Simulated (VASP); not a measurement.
# CdI2 (P-3m1) in VASP: further runs

Runs on CdI2. Level: PBE. Tasks: single point.

All numbers are computed with VASP 6.6.1; they aren't measurements. Logs are shortened: lines on timing, memory, paths and dates and some standing lists are left out, and cuts for length are marked.

### 1 The cell of the first run

Symmetry: P-3m1, No. 164, trigonal system. The conventional cell has a = 4.172 Å, b = 4.172 Å, c = 6.743 Å, α = 90.00°, β = 90.00°, γ = 120.00°. Within 3.9 Å of Cd (site symmetry -3m) lie 6 I at 2.94 Å. Within 3.9 Å of I (site symmetry 3m) lie 3 Cd at 2.94 Å.

### 2 Single point, PBE

INCAR

```
PREC = Accurate ; ENCUT = 500
EDIFF = 1E-6 ; ISMEAR = -1
SIGMA = 0.01 ; LREAL = False
LASPH = True ; NELM = 120
ALGO = Normal ; ISIF = 2
LWAVE = False ; LCHARG = False
GGA = PE ; NBANDS = 20
GGA_COMPAT = False
```

KPOINTS

```
Automatic mesh
0
Gamma
  5 5 3
```

POSCAR

```
CdI2
1.0
    4.1720538977      0.0000000000      0.0000000000
   -2.0860269488      3.6131048445      0.0000000000
    0.0000000000      0.0000000000      6.7427232997
Cd I
1 2
Direct
    0.0000000000      0.0000000000      0.0000000000
    0.3333333333      0.6666666667      0.2492000000
    0.6666666667      0.3333333333      0.7508000000
```

Potentials or basis: VASP PAW PBE potentials, release 64 (Cd, I).

Command:

```console
cat potpaw_PBE.64/Cd/POTCAR potpaw_PBE.64/I/POTCAR > POTCAR
mpirun -np 1 vasp_std > vasp.out
```

OUTCAR:

```text
PREC = Accurate
   ENCUT = 500
   EDIFF = 1E-6
   ISMEAR = -1
   LREAL = False
   LASPH = True
   NELM = 120
   ISIF = 2
   GGA = PE

 ion  position               nearest neighbor table
   1  0.000  0.000  0.000-   2 2.94   3 2.94   3 2.94   2 2.94   3 2.94   2 2.94
   2  0.333  0.667  0.249-   1 2.94   1 2.94   1 2.94
   3  0.667  0.333  0.751-   1 2.94   1 2.94   1 2.94

  LATTYP: Found a hexagonal cell.
 ALAT       =     4.1720538977
 C/A-ratio  =     1.6161639962

  Lattice vectors:

 A1 = (   4.1720538977,   0.0000000000,   0.0000000000)
 A2 = (  -2.0860269488,   3.6131048445,   0.0000000000)
 A3 = (   0.0000000000,   0.0000000000,   6.7427232997)

Analysis of symmetry for initial positions (statically):
=====================================================================
 Subroutine PRICEL returns:
 Original cell was already a primitive cell.

 Routine SETGRP: Setting up the symmetry group for a
 hexagonal supercell.

 Subroutine GETGRP returns: Found 12 space group operations
 (whereof 12 operations were pure point group operations)
 out of a pool of 24 trial point group operations.

The static configuration has the point symmetry D_3d.

Analysis of symmetry for dynamics (positions and initial velocities):
=====================================================================
 Subroutine PRICEL returns:
 Original cell was already a primitive cell.

 Routine SETGRP: Setting up the symmetry group for a
 hexagonal supercell.

 Subroutine GETGRP returns: Found 12 space group operations
 (whereof 12 operations were pure point group operations)
 out of a pool of 24 trial point group operations.

The dynamic configuration has the point symmetry D_3d.

 Subroutine INISYM returns: Found 12 space group operations
 (whereof 12 operations are pure point group operations),
 and found     1 'primitive' translations

----------------------------------------------------------------------------------------

                                     Primitive cell

  volume of cell :     101.6403

  direct lattice vectors                    reciprocal lattice vectors
     4.172053898  0.000000000  0.000000000     0.239690096  0.138385135  0.000000000
    -2.086026949  3.613104845  0.000000000     0.000000000  0.276770269  0.000000000
     0.000000000  0.000000000  6.742723300     0.000000000  0.000000000  0.148308029

  length of vectors
     4.172053898  4.172054056  6.742723300     0.276770280  0.276770269  0.148308029

  position of ions in fractional coordinates (direct lattice)
     0.000000000  0.000000000  0.000000000
     0.333333333  0.666666667  0.249200000
     0.666666667  0.333333333  0.750800000

  ion indices of the primitive-cell ions
   primitive index   ion index
                 1           1
                 2           2
                 3           3

----------------------------------------------------------------------------------------

 KPOINTS: Automatic mesh

Automatic generation of k-mesh.
 Grid dimensions read from file:
 generate k-points for:    5    5    3

 Generating k-lattice:

  Cartesian coordinates                     Fractional coordinates (reciprocal lattice)
     0.047938019  0.027677027  0.000000000     0.200000000  0.000000000  0.000000000
     0.000000000  0.055354054  0.000000000     0.000000000  0.200000000  0.000000000
     0.000000000  0.000000000  0.049436010     0.000000000  0.000000000  0.333333333

  Length of vectors
     0.055354056  0.055354054  0.049436010

  Shift w.r.t. Gamma in fractional coordinates (k-lattice)
     0.000000000  0.000000000  0.000000000

 Subroutine IBZKPT returns following result:
 ===========================================

 Found     12 irreducible k-points:

 Following reciprocal coordinates:
            Coordinates               Weight
  0.000000  0.000000  0.000000      1.000000
  0.200000  0.000000  0.000000      6.000000
  0.400000  0.000000  0.000000      6.000000
  0.200000  0.200000  0.000000      6.000000
  0.400000  0.200000  0.000000      6.000000
  0.000000  0.000000  0.333333      2.000000
  0.200000  0.000000  0.333333      6.000000
  0.000000  0.200000  0.333333      6.000000
  0.400000  0.000000  0.333333      6.000000
  0.000000  0.400000  0.333333      6.000000
  0.200000  0.200000  0.333333     12.000000
  0.400000  0.200000  0.333333     12.000000
   k-points           NKPTS =     12   k-points in BZ     NKDIM =     12   number of bands    NBANDS=     20
   number of dos      NEDOS =    301   number of ions     NIONS =      3
   total plane-waves  NPLWV =  45000
   dimension x,y,z NGX =    30 NGY =   30 NGZ =   50
   dimension x,y,z NGXF=    60 NGYF=   60 NGZF=  100
   ions per type =               1   2
   NGX,Y,Z   is equivalent  to a cutoff of  11.95, 11.95, 12.33 a.u.
   NGXF,Y,Z  is equivalent  to a cutoff of  23.91, 23.91, 24.66 a.u.
 SYSTEM =  unknown system
   PREC   = accura    normal or accurate (medium, high low for compatibility)
   ISTART =      0    job   : 0-new  1-cont  2-samecut
   ICHARG =      2    charge: 1-file 2-atom 10-const
   ISPIN  =      1    spin polarized calculation?
   LNONCOLLINEAR =      F non collinear calculations
   LSORBIT =      F    spin-orbit coupling
   LASPH  =      T    aspherical Exc in radial PAW
   ENCUT  =  500.0 eV  36.75 Ry    6.06 a.u.   7.61  7.61 12.29*2*pi/ulx,y,z
   NELM   =    120;   NELMIN=  2; NELMDL= -5     # of ELM steps
   EDIFF  = 0.1E-05   stopping-criterion for ELM
   LREAL  =      F    real-space projection
   EDIFFG = 0.1E-04   stopping-criterion for IOM
   NSW    =      0    number of steps for IOM
   IBRION =     -1    ionic relax: 0-MD 1-quasi-New 2-CG
   NFREE  =      0    steps in history (QN), initial steepest desc. (CG)
   ISIF   =      2    stress and relaxation
   ISYM   =      2    0-nonsym 1-usesym 2-fastsym
   POTIM  = 0.5000    time-step for ionic-motion
   TEBEG  =    0.0;   TEEND  =   0.0 temperature during run
   PSTRESS=    0.0 pullay stress
   NELECT =      26.0000    total number of electrons
   NUPDOWN=      -1.0000    fix difference up-down
   EMIN   =  10.00;   EMAX   =-10.00  energy-range for DOS
   EFERMI =   0.00;   METHOD = LEGACY
   ISMEAR =    -1;   SIGMA  =   0.01  broadening in eV -4-tet -1-fermi 0-gaus
   EFERMI_NEDOS =   21; number of points for ismear=-14 and -15
   IALGO  =     38    algorithm
   IMIX   =      4    mixing-type and parameters
     AMIX     =   0.40;   BMIX     =  1.00
     AMIX_MAG =   1.60;   BMIX_MAG =  1.00
  volume/ion in A,a.u.               =      33.88       228.63
  Fermi-wavevector in a.u.,A,eV,Ry     =   1.039228  1.963855 14.694211  1.079994
  Thomas-Fermi vector in A             =   2.173748
   LORBIT       =      0    0 simple, 1 ext, 2 COOP (PROOUT), +10 PAW based schemes
   GGA     = PE    functional components
   LHFCALC =     F    Hartree Fock is set to
   AEXX    =    0.0000 exact exchange contribution
   IVDW    =     0    specifies the selected vdW correction
   LEPSILON=     F    determine dielectric tensor
   LRPA    =     F    only Hartree local field effects (RPA)
 non-spin polarized calculation
  energy-cutoff  :      500.00
  volume of cell :      101.64
 maximum number of plane-waves:      2599
   NGX = 15   NGY = 15   NGZ = 25

 number of electron      25.9999987 magnetization

 Free energy of the ion-electron system (eV)
  ---------------------------------------------------
  ext. energy  EPLUGINS =         0.00000000
  ---------------------------------------------------
  free energy    TOTEN  =        -5.37666424 eV

  energy without entropy =       -5.37666424  energy(sigma->0) =       -5.37666424

 E-fermi :   2.7516     XC(G=0):  -8.8013

 val. band max:        2.5086790665   @ k =   0.2000   0.0000   0.0000
 cond. band min:       4.9807789971   @ k =   0.0000   0.4000   0.3333
 fundamental gap:      2.4720999307
 Fermi energy:         2.7516098315

 k-point     1 :       0.0000    0.0000    0.0000
  band No.  band energies     occupation
      1      -9.8571      2.00000
      2      -9.0338      2.00000
      3      -5.1890      2.00000
      4      -5.1890      2.00000
      5      -5.0578      2.00000
      6      -4.9524      2.00000
[... 12 lines left out ...]
     19      11.7256      0.00000
     20      11.7262      0.00000

 k-point     2 :       0.2000    0.0000    0.0000
  band No.  band energies     occupation
      1      -9.6439      2.00000
      2      -9.0096      2.00000
      3      -5.1598      2.00000
      4      -5.0917      2.00000
      5      -5.0060      2.00000
      6      -4.9579      2.00000
[... 12 lines left out ...]
     19      10.5233      0.00000
     20      11.7527      0.00000

 k-point     3 :       0.4000    0.0000    0.0000
  band No.  band energies     occupation
      1      -9.2133      2.00000
      2      -9.0046      2.00000
      3      -5.1426      2.00000
      4      -5.0610      2.00000
      5      -4.9517      2.00000
      6      -4.8916      2.00000
[... 12 lines left out ...]
     19      11.5879      0.00000
     20      12.0849      0.00000

 k-point     4 :       0.2000    0.2000    0.0000
  band No.  band energies     occupation
      1      -9.3203      2.00000
      2      -8.9876      2.00000
      3      -5.1261      2.00000
      4      -5.0200      2.00000
      5      -4.9702      2.00000
      6      -4.9079      2.00000
[... 12 lines left out ...]
     19       9.7838      0.00000
     20      12.0918      0.00000

 k-point     5 :       0.4000    0.2000    0.0000
  band No.  band energies     occupation
      1      -9.0445      2.00000
      2      -9.0231      2.00000
      3      -5.0723      2.00000
      4      -5.0244      2.00000
      5      -4.9378      2.00000
      6      -4.9051      2.00000
[... 12 lines left out ...]
     19      11.2416      0.00000
     20      11.9292      0.00000

 k-point     6 :       0.0000    0.0000    0.3333
  band No.  band energies     occupation
      1      -9.7307      2.00000
      2      -9.2090      2.00000
      3      -5.1887      2.00000
      4      -5.1887      2.00000
      5      -5.0454      2.00000
      6      -4.9525      2.00000
[... 12 lines left out ...]
     19      11.1290      0.00000
     20      11.1755      0.00000

 k-point     7 :       0.2000    0.0000    0.3333
  band No.  band energies     occupation
      1      -9.5273      2.00000
      2      -9.1553      2.00000
      3      -5.1596      2.00000
      4      -5.1013      2.00000
      5      -5.0044      2.00000
      6      -4.9592      2.00000
[... 12 lines left out ...]
     19      10.4810      0.00000
     20      11.7783      0.00000

 k-point     8 :       0.0000    0.2000    0.3333
  band No.  band energies     occupation
      1      -9.5379      2.00000
      2      -9.1411      2.00000
      3      -5.1605      2.00000
      4      -5.1139      2.00000
      5      -4.9983      2.00000
      6      -4.9627      2.00000
[... 12 lines left out ...]
     19      10.6022      0.00000
     20      11.2882      0.00000

 k-point     9 :       0.4000    0.0000    0.3333
  band No.  band energies     occupation
      1      -9.1254      2.00000
      2      -9.0927      2.00000
      3      -5.1438      2.00000
      4      -5.0641      2.00000
      5      -4.9437      2.00000
      6      -4.8917      2.00000
[... 12 lines left out ...]
     19      11.7990      0.00000
     20      12.8519      0.00000

 k-point    10 :       0.0000    0.4000    0.3333
  band No.  band energies     occupation
      1      -9.2060      2.00000
      2      -9.0043      2.00000
      3      -5.1443      2.00000
      4      -5.0677      2.00000
      5      -4.9486      2.00000
      6      -4.8916      2.00000
[... 12 lines left out ...]
     19      11.2661      0.00000
     20      12.6546      0.00000

 k-point    11 :       0.2000    0.2000    0.3333
  band No.  band energies     occupation
      1      -9.2457      2.00000
      2      -9.0663      2.00000
      3      -5.1194      2.00000
      4      -5.0267      2.00000
      5      -4.9685      2.00000
      6      -4.9081      2.00000
[... 12 lines left out ...]
     19      10.4846      0.00000
     20      11.1767      0.00000

 k-point    12 :       0.4000    0.2000    0.3333
  band No.  band energies     occupation
      1      -9.0631      2.00000
      2      -9.0005      2.00000
      3      -5.0635      2.00000
      4      -5.0259      2.00000
      5      -4.9327      2.00000
      6      -4.9052      2.00000
[... 12 lines left out ...]
     19      11.2392      0.00000
     20      12.2806      0.00000

------------------------ aborting loop because EDIFF is reached ----------------------------------------

  FORCE on cell =-STRESS in cart. coord.  units (eV):
  Direction    XX          YY          ZZ          XY          YZ          ZX
  --------------------------------------------------------------------------------------
  -------------------------------------------------------------------------------------
  Total        2.7181529      2.7181531      2.6411184      0.0000000      0.0000000      0.0000000
  in kB       42.8468251     42.8468294     41.6325147      0.0000000      0.0000000      0.0000000
  external PRESSURE =      42.4420564 kB  Pullay stress =       0.0000000 kB

 VOLUME and BASIS-vectors are now :
 -----------------------------------------------------------------------------
  energy-cutoff  :      500.00
  volume of cell :      101.64
      direct lattice vectors                 reciprocal lattice vectors
     4.172053898  0.000000000  0.000000000     0.239690096  0.138385135  0.000000000
    -2.086026949  3.613104845  0.000000000     0.000000000  0.276770269  0.000000000
     0.000000000  0.000000000  6.742723300     0.000000000  0.000000000  0.148308029

 POSITION                                       TOTAL-FORCE (eV/Angst)
 -----------------------------------------------------------------------------------
      0.00000      0.00000      0.00000         0.000000      0.000000      0.000000
     -0.00000      2.40874      1.68029        -0.000000     -0.000000      0.457190
      2.08603      1.20437      5.06244         0.000000      0.000000     -0.457190
 -----------------------------------------------------------------------------------
    total drift:                                0.000000     -0.000000      0.000000

  FREE ENERGIE OF THE ION-ELECTRON SYSTEM (eV)
  ---------------------------------------------------
  free  energy   TOTEN  =        -5.3766642395 eV

  energy  without entropy=       -5.3766642395  energy(sigma->0) =       -5.37666424
```

Wall time 17 s (1 thread of AMD EPYC 7R13 (Zen 3), shared host); peak memory 0.18 GiB.

What came out:

| Quantity | Value |
| --- | --- |
| Free energy | -5.3767 eV |
| Pressure | 4.2 GPa |
| Largest force | 0.457 eV/Å |
| Band gap on the k mesh | 2.47 eV (least direct gap 2.81 eV) |

Forces on the atoms (eV/Å):
```
Cd   0.000  0.000  0.000
I    0.000  0.000  0.457
I    0.000  0.000 -0.457
```

Stress tensor (GPa, compression positive):
```
4.28 0.00 0.00
0.00 4.28 0.00
0.00 0.00 4.16
```

Levels at points of the mesh, in eV from the valence-band top:
```tsv
k point	band 11	band 12	band 13	band 14	band 15	band 16
(0.00, 0.00, 0.00)	-0.14	-0.14	-0.12	2.69	4.44	6.37
```

Caveat: the cell stands under pressure; spin-orbit coupling is left out, which moves the levels of the heavy elements; this functional lacks dispersion, which binds layers or chains, so the pressure and a relaxed spacing across them are unreliable.

(Part 1 of 3 ends here.)
